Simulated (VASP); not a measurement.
Input of a VASP 6.6.1 run:

The input POSCAR:

```
Ir
1.0
    2.8289219662      0.0000000000      0.0000000000
   -1.4144609831      2.4499182881      0.0000000000
    0.0000000000      0.0000000000      4.2210096285
Ir
2
Direct
    0.6666666667      0.3333333333      0.7500000000
    0.3333333333      0.6666666667      0.2500000000
```

The input INCAR.step1:

```
ALGO = Normal
EDIFF = 1E-4
ENCUT = 520
GGA = PE
ISMEAR = 0
LASPH = T
LCHARG = F
LREAL = F
LWAVE = T
NBANDS = 16
NELM = 100
PREC = Accurate
SIGMA = 0.15
```

The input INCAR.step2:

```
ALGO = Normal
EDIFF = 1E-7
ENCUT = 520
ISIF = 2
ISMEAR = 0
ISTART = 1
LASPH = T
LCHARG = F
LMIXTAU = T
LREAL = F
LWAVE = F
METAGGA = R2SCAN
NBANDS = 16
NELM = 100
PREC = Accurate
SIGMA = 0.15
```

Contents of KPOINTS:

```
k-points
0
Gamma
  24 24 12
```

Potentials or basis: VASP PAW PBE potentials, release 64 (Ir).

Run with:

```console
$ cat potpaw_PBE.64/Ir/POTCAR > POTCAR
$ cp INCAR.step1 INCAR
$ mpirun -np 1 vasp_std > vasp.out
$ cp INCAR.step2 INCAR
$ mpirun -np 1 vasp_std > vasp.out
```

Task: Predict the band gap on the k mesh.

Result: Zero (bands 9 and 10 overlap by 2.93 eV).

Task: What does it give for the pressure?

Result: -3.3 GPa.

Stress tensor (GPa, compression positive):
```
-11.40   0.00   0.00
  0.00 -11.40   0.00
  0.00   0.00  13.01
```

Caveat: the stress differs along the axes, from -11 to 13 GPa; the PAW data sets were made with another functional, which shifts forces and pressure a little; spin-orbit coupling is left out, which moves the levels of the heavy elements.

Cost: the r2SCAN single point behind this (2 atoms in its input) needed 14 min of wall time on one MPI rank of Intel Xeon 8259CL. The host was shared with other jobs.
